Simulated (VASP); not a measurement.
# Sb (R-3m) in VASP: a series of runs

The runs below take Sb through elastic constants, with PBEsol, LDA.

All numbers are computed with VASP 6.6.1; they aren't measurements. Logs are shortened: lines on timing, memory, paths and dates and some standing lists are left out, and cuts for length are marked.

### 1 The cell of the first run

The structure is trigonal, space group R-3m (No. 166). The conventional cell has a = 4.514 Å, b = 4.514 Å, c = 11.812 Å, α = 90.00°, β = 90.00°, γ = 120.00°. Within 3.9 Å of Sb (site symmetry 3m) lie 6 Sb at 2.98 to 3.60 Å.

### 2 Elastic constants, PBEsol (34.74 Å³/atom)

The input, INCAR:

```
PREC = Accurate
ENCUT = 500
EDIFF = 1E-8
ISMEAR = 1
SIGMA = 0.1
LREAL = F
LASPH = T
NELM = 120
ALGO = Normal
ISIF = 3
LWAVE = F
LCHARG = F
GGA = PS
IBRION = 6
NFREE = 2
POTIM = 0.015
NSW = 1
GGA_COMPAT = F
```

The input, KPOINTS:

```
regular mesh
0
Gamma
  6 6 6
```

The input, POSCAR:

```
Sb
1.0
    2.2569328350      1.3030407798      3.9372173400
   -2.2569328350      1.3030407798      3.9372173400
    0.0000000000     -2.6060815597      3.9372173400
Sb
2
Direct
    0.7720304451      0.7720304451      0.7720304451
    0.2279695549      0.2279695549      0.2279695549
```

Potentials or basis: VASP PAW PBE potentials, release 64 (Sb).

Command:

```sh
$ cat potpaw_PBE.64/Sb/POTCAR > POTCAR
$ mpirun -np 1 vasp_std > vasp.out
```

OUTCAR:

```text
PREC = Accurate
   ENCUT = 500
   EDIFF = 1E-8
   ISMEAR = 1
   LREAL = F
   LASPH = T
   NELM = 120
   ISIF = 3
   GGA = PS
   IBRION = 6
   NFREE = 2
   POTIM = 0.015
   NSW = 1

 ion  position               nearest neighbor table
   1  0.772  0.772  0.772-   2 2.98   2 2.98   2 2.98   2 3.60   2 3.60   2 3.60
   2  0.228  0.228  0.228-   1 2.98   1 2.98   1 2.98   1 3.60   1 3.60   1 3.60

  LATTYP: Found a trigonal (rhomboedric) cell.
 ALAT       =     4.7215825184
 COS(alpha) =     0.5430253624

  Lattice vectors:

 A1 = (   2.2569328350,   1.3030407798,   3.9372173400)
 A2 = (  -2.2569328350,   1.3030407798,   3.9372173400)
 A3 = (   0.0000000000,  -2.6060815597,   3.9372173400)

Analysis of symmetry for initial positions (statically):
=====================================================================
 Subroutine PRICEL returns:
 Original cell was already a primitive cell.

 Routine SETGRP: Setting up the symmetry group for a
 trigonal (rhombohedral) supercell.

 Subroutine GETGRP returns: Found 12 space group operations
 (whereof 12 operations were pure point group operations)
 out of a pool of 12 trial point group operations.

The static configuration has the point symmetry D_3d.

Analysis of symmetry for dynamics (positions and initial velocities):
=====================================================================
 Subroutine PRICEL returns:
 Original cell was already a primitive cell.

 Routine SETGRP: Setting up the symmetry group for a
 trigonal (rhombohedral) supercell.

 Subroutine GETGRP returns: Found 12 space group operations
 (whereof 12 operations were pure point group operations)
 out of a pool of 12 trial point group operations.

The dynamic configuration has the point symmetry D_3d.

 Subroutine INISYM returns: Found 12 space group operations
[... 639 lines left out ...]

  FORCE on cell =-STRESS in cart. coord.  units (eV):
  Direction    XX          YY          ZZ          XY          YZ          ZX
  --------------------------------------------------------------------------------------
  -------------------------------------------------------------------------------------
  Total       -2.3114942     -2.3114942     -1.5349591      0.0000000      0.0000000      0.0000000
  in kB      -53.3072298    -53.3072298    -35.3989282      0.0000000      0.0000000      0.0000000
  external PRESSURE =     -47.3377959 kB  Pullay stress =       0.0000000 kB
[... 17 lines left out ...]
  FREE ENERGIE OF THE ION-ELECTRON SYSTEM (eV)
  ---------------------------------------------------
  free  energy   TOTEN  =        -8.9832828370 eV

  energy  without entropy=       -8.9827100800  energy(sigma->0) =       -8.98309192

 INTERNAL STRAIN TENSORS FROM STRAINED CELLS
 ============================================

 INTERNAL STRAIN TENSOR FOR ION    1 for displacements in x,y,z  (eV/Angst):
          X           Y           Z          XY          YZ          ZX
  --------------------------------------------------------------------------------
  x     0.00000     0.00000     0.00000    -1.97381     0.00000     4.82227
  y    -1.95462     2.00010    -0.00000    -0.00002     4.86046     0.00009
  z     4.05149     4.04333     6.10146    -0.00021     0.00600     0.00002

 INTERNAL STRAIN TENSORS FROM DISPLACED ATOMS
 ============================================

 INTERNAL STRAIN TENSOR FOR ION    1 for displacements in x,y,z  (eV/Angst):
          X           Y           Z          XY          YZ          ZX
  --------------------------------------------------------------------------------
  x     0.00000     0.00000    -0.00000    -1.90634    -0.00000     4.81803
  y    -1.90634     1.90634    -0.00000     0.00000     4.81804     0.00000
  z     4.02213     4.02213     6.07073     0.00000    -0.00000    -0.00000

 INTERNAL STRAIN TENSOR FOR ION    2 for displacements in x,y,z  (eV/Angst):
          X           Y           Z          XY          YZ          ZX
  --------------------------------------------------------------------------------
  x     0.00000     0.00000     0.00000     1.90634     0.00000    -4.81803
  y     1.90634    -1.90634     0.00000     0.00000    -4.81804    -0.00000
  z    -4.02213    -4.02213    -6.07073     0.00000     0.00000     0.00000

 Eigenvectors and eigenvalues of the dynamical matrix
 ----------------------------------------------------

   1 f  =    4.427929 THz    27.821499 2PiTHz  147.699817 cm-1    18.312435 meV
             X         Y         Z           dx          dy          dz
      0.000000 -0.000000  9.118955     0.000000    0.000000   -0.707107
      0.000000 -0.000000  2.692697    -0.000000   -0.000000    0.707107
[... 11 lines left out ...]
   4 f  =    0.000000 THz     0.000000 2PiTHz    0.000001 cm-1     0.000000 meV
             X         Y         Z           dx          dy          dz
      0.000000 -0.000000  9.118955     0.000000    0.424646    0.565398
      0.000000 -0.000000  2.692697     0.000000    0.424646    0.565398

   5 f/i=    0.000000 THz     0.000000 2PiTHz    0.000001 cm-1     0.000000 meV
             X         Y         Z           dx          dy          dz
      0.000000 -0.000000  9.118955     0.000001    0.565398   -0.424646
      0.000000 -0.000000  2.692697     0.000001    0.565398   -0.424646

   6 f/i=    0.000000 THz     0.000000 2PiTHz    0.000001 cm-1     0.000000 meV
             X         Y         Z           dx          dy          dz
      0.000000 -0.000000  9.118955     0.707107   -0.000001    0.000001
      0.000000 -0.000000  2.692697     0.707107   -0.000001    0.000001

--------------------------------------------------------------------------------------------------------

 ELASTIC MODULI CONTR FROM IONIC RELAXATION (kBar)
 Direction    XX          YY          ZZ          XY          YZ          ZX
 --------------------------------------------------------------------------------
 XX        -108.5714    -44.2195   -115.3060     -0.0000     81.3207      0.0000
 YY         -44.2195   -108.5714   -115.3060      0.0000    -81.3207     -0.0000
 ZZ        -115.3060   -115.3060   -174.0350     -0.0000      0.0000      0.0000
 XY          -0.0000      0.0000     -0.0000    -32.1759      0.0000     81.3206
 YZ          81.3207    -81.3207      0.0000      0.0000   -205.5279     -0.0000
 ZX           0.0000     -0.0000      0.0000     81.3206     -0.0000   -205.5276
 --------------------------------------------------------------------------------

 TOTAL ELASTIC MODULI (kBar)
 Direction    XX          YY          ZZ          XY          YZ          ZX
 --------------------------------------------------------------------------------
 XX         675.5118    197.8508    122.0507     -0.0000    -70.2146      0.0000
 YY         197.8508    675.5118    122.0507      0.0000     70.2146     -0.0000
 ZZ         122.0507    122.0507    244.4661     -0.0000     -0.0000      0.0000
 XY          -0.0000      0.0000     -0.0000    238.8305      0.0000    -70.2145
 YZ         -70.2146     70.2146     -0.0000      0.0000    127.3457     -0.0000
 ZX           0.0000     -0.0000     -0.0000    -70.2145     -0.0000    127.3459
 --------------------------------------------------------------------------------
```

OSZICAR:

```text
N       E                     dE             d eps       ncg     rms          rms(c)
DAV:   1     0.342716376662E+02    0.34272E+02   -0.34488E+03   576   0.826E+02
DAV:   2    -0.744323018449E+01   -0.41715E+02   -0.40848E+02   839   0.117E+02
DAV:   3    -0.898604557812E+01   -0.15428E+01   -0.15268E+01   750   0.277E+01
[... 178 lines left out ...]
DAV:   2    -0.898330562676E+01   -0.43024E-03   -0.57826E-03   693   0.631E-01    0.330E-02
DAV:   3    -0.898328558793E+01    0.20039E-04   -0.95286E-05   634   0.746E-02    0.160E-02
DAV:   4    -0.898328317085E+01    0.24171E-05   -0.13126E-05   702   0.239E-02    0.522E-03
DAV:   5    -0.898328282837E+01    0.34248E-06   -0.11883E-06   594   0.782E-03    0.697E-04
DAV:   6    -0.898328283696E+01   -0.85903E-08   -0.59527E-08   652   0.193E-03
  17 F= -.89832828E+01 E0= -.89830919E+01  d E =-.572757E-03
```

Run time: 3.6 min. Hardware: 1 thread of AMD EPYC 9R45 (Zen 5), shared host; peak memory 0.25 GiB.

What came out:

```yaml
Voigt_bulk_modulus: 23 GPa
Highest_phonon_frequency_at_Γ: 148 cm⁻¹
```

Phonon frequencies in cm⁻¹ (negative: imaginary):
| q point | frequencies |
| --- | --- |
| (0.000, 0.000, 0.000) | 0 0 0 108 108 148 |

Elastic tensor in Voigt notation (GPa, in the Cartesian axes of the cell as first typed):
```
62 15  8 -7  0  0
15 62  8  7  0  0
 8  8 21  0  0  0
-7  7  0 13  0  0
 0  0  0  0 13 -7
 0  0  0  0 -7 24
```

Clamped-ion elastic tensor (GPa):
```
 73  19  19 -15   0   0
 19  73  19  15   0   0
 19  19  39   0   0   0
-15  15   0  33   0   0
  0   0   0   0  33 -15
  0   0   0   0 -15  27
```

Note on the elastic constants: the pressures along x, y and z are −5.2, −5.2 and −3.3 GPa, from the first "in kB" line of OUTCAR. That line isn't among those quoted here. With IBRION = 6, VASP's tables follow a convention in which the nine constants of the upper-left block (C11, C12, …, C33) lack the cell's pressure, while stability, moduli and sound speeds follow from the slopes of stress against strain, which include it. So each of those nine had the mean of the pressures along its two axes added, and the others, such as C44, are unchanged. For a stress that isn't hydrostatic this is approximate, and the constants may still be off by about 1.9 GPa. That makes C11 62 GPa in place of 68, and the Voigt bulk modulus 23 GPa in place of 28. The table in the OUTCAR excerpt is as VASP printed it.

Caveat: the cell is under stress, which shifts elastic constants; the PAW data sets were made with another functional, which shifts forces and pressure a little; spin-orbit coupling is left out, which moves the levels of the heavy elements.

### 3 Elastic constants, LDA

This run uses another cell than the first one, of 30.21 Å³/atom.

The input, INCAR:

```
PREC = Accurate
ENCUT = 600
EDIFF = 1E-8
ISMEAR = -1
SIGMA = 0.05
LREAL = False
LASPH = True
NELM = 60
ALGO = Normal
ISIF = 3
LWAVE = False
LCHARG = False
GGA = CA
IBRION = 6
NFREE = 2
POTIM = 0.015
NSW = 1
```

The input, KPOINTS:

```
Automatic mesh
0
Gamma
  6 6 6
```

The input, POSCAR:

```
Sb
1.0
    2.1542000000      1.2437279499      3.7580000000
   -2.1542000000      1.2437279499      3.7580000000
    0.0000000000     -2.4874558998      3.7580000000
Sb
2
Direct
    0.7665100000      0.7665100000      0.7665100000
    0.2334900000      0.2334900000      0.2334900000
```

Potentials or basis: VASP PAW LDA potentials, release 64 (Sb).

Command:

```sh
$ cat potpaw_LDA.64/Sb/POTCAR > POTCAR
$ mpirun -np 1 vasp_std > vasp.out
```

It took 8.8 min on 1 thread of Intel Xeon 8259CL, shared host; peak memory 0.28 GiB.

It converged, with:

```yaml
Voigt_bulk_modulus: 43 GPa
Highest_phonon_frequency_at_Γ: 150 cm⁻¹
```

Phonon frequencies in cm⁻¹ (negative: imaginary):
| q point | frequencies |
| --- | --- |
| (0.000, 0.000, 0.000) | 0 0 0 106 106 150 |

Elastic tensor in Voigt notation (GPa, in the Cartesian axes of the cell as first typed):
```
 95  22  25 -21   0   0
 22  95  25  21   0   0
 25  25  51   0   0   0
-21  21   0  34   0   0
  0   0   0   0  34 -21
  0   0   0   0 -21  36
```

Clamped-ion elastic tensor (GPa):
```
109  30  40 -28   0   0
 30 109  40  28   0   0
 40  40  71   0   0   0
-28  28   0  53   0   0
  0   0   0   0  53 -28
  0   0   0   0 -28  40
```

Note on the elastic constants: here the cell is under a tension of 0.87 GPa (a pressure of −0.87 GPa), so 0.87 GPa was taken from the nine constants of the upper-left block (C11, C12, …, C33).

Caveat: spin-orbit coupling is left out, which moves the levels of the heavy elements.
